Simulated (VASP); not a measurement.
NbC, 2 atoms in the cell. The structure is cubic, space group Fm-3m (No. 225). The conventional cell has a = 4.485 Å, b = 4.485 Å, c = 4.485 Å, α = 90.00°, β = 90.00°, γ = 90.00°. Within 3.0 Å of Nb (site symmetry m-3m) lie 6 C at 2.24 Å. Within 3.0 Å of C (site symmetry m-3m) lie 6 Nb at 2.24 Å. 

| Property | Result |
| --- | --- |
| Program | VASP 6.6.1 |
| Task | single point |
| Functional | PBE |
| Potentials or basis | VASP PAW PBE potentials, release 64 (Nb_sv, C) |
| Cutoff | 520 eV |
| k mesh | 16 × 16 × 16 |
| Occupations | gaussian, width 0.1 eV |
| Spin | no spin polarisation |
| Dipole correction | no |
| k mesh for the DOS | 24 × 24 × 24 |
| Occupations for the DOS | tetrahedron |
| Further INCAR settings | ALGO = Normal; EDIFF = 1e-06; NBANDS = 16 |

Potentials or basis: VASP PAW PBE potentials, release 64 (Nb_sv, C).

Command:

```bash
$ cat potpaw_PBE.64/Nb_sv/POTCAR potpaw_PBE.64/C/POTCAR > POTCAR
$ cp INCAR.step1 INCAR
$ cp KPOINTS.step1 KPOINTS
$ mpirun -np 1 vasp_std > vasp.out
$ cp INCAR.step2 INCAR
$ cp KPOINTS.step2 KPOINTS
$ mpirun -np 1 vasp_std > vasp.out
```

Hardware: 1 thread of Intel(R) Xeon(R) Platinum 8375C CPU @ 2.90GHz (Ice Lake), on a shared host.

Q: Estimate the wall time of this run.

A: It took 88 s on 1 thread of Intel(R) Xeon(R) Platinum 8375C CPU @ 2.90GHz (Ice Lake), with other jobs on the host, peak memory 0.25 GiB. Counts: k points 413.
